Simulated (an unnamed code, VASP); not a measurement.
## HfN: VASP beside the unnamed code

```xyz
2
Lattice="0.0000 2.4335 2.3605 2.4335 0.0000 2.3605 2.4335 2.4335 0.0000" Properties=species:S:1:pos:R:3 pbc="T T T"
Hf    0.0000    0.0000    0.0000
N     3.6503    3.6503    3.5408
```

Change from the starting cell: strain +0.000 along x and y, -0.030 along z, atoms carried along.

Alike in both runs: task single point; functional PBEsol; k mesh 22 × 22 × 22; occupations gaussian, width 0.15 eV; no spin polarisation.

|  | VASP | unnamed code |
| --- | --- | --- |
| version | VASP 6.6.1 | unnamed code |
| potentials or method | VASP PAW PBE potentials, release 64 (Hf_pv, N) | scalar-relativistic, plane waves, PAW |
| plane-wave cutoff (eV) | 520 | 420 |
| valence electrons in the cell | 15 | 31 |

The unnamed code gave:

* gap on the k mesh at the Fermi level (eV): none
* pressure (GPa): 6.5
* traceless stress, the component that is largest in VASP (GPa): 2.89

Task: What did VASP give for the same quantities?

Result: gap on the k mesh at the Fermi level (eV): none; pressure (GPa): 5.8; traceless stress, the component that is largest in VASP (GPa): 2.89.

VASP's potentials were made for PBE, not for PBEsol. A gap of «none» marks a metal or a gap that the smearing closes. VASP's potentials hold 15 valence electrons a cell and the unnamed code's 31, so a difference there can come from the potentials and not from the codes.

Neither program's run includes spin-orbit coupling.

Run times:

- unnamed code: 20 s of wall time on 2 threads of an Intel Xeon Platinum 8259CL (Skylake/Cascade Lake), started by `dft run input.yaml --threads 2 --pin off --max-ram 5120MiB --backend cpu --events-out ev --progress --plain --runs-dir out`.

Each run was timed once on a shared host, so it is rough. A time includes anything else that the run computed. The unnamed code was a development build. These times show the scale of the cost.
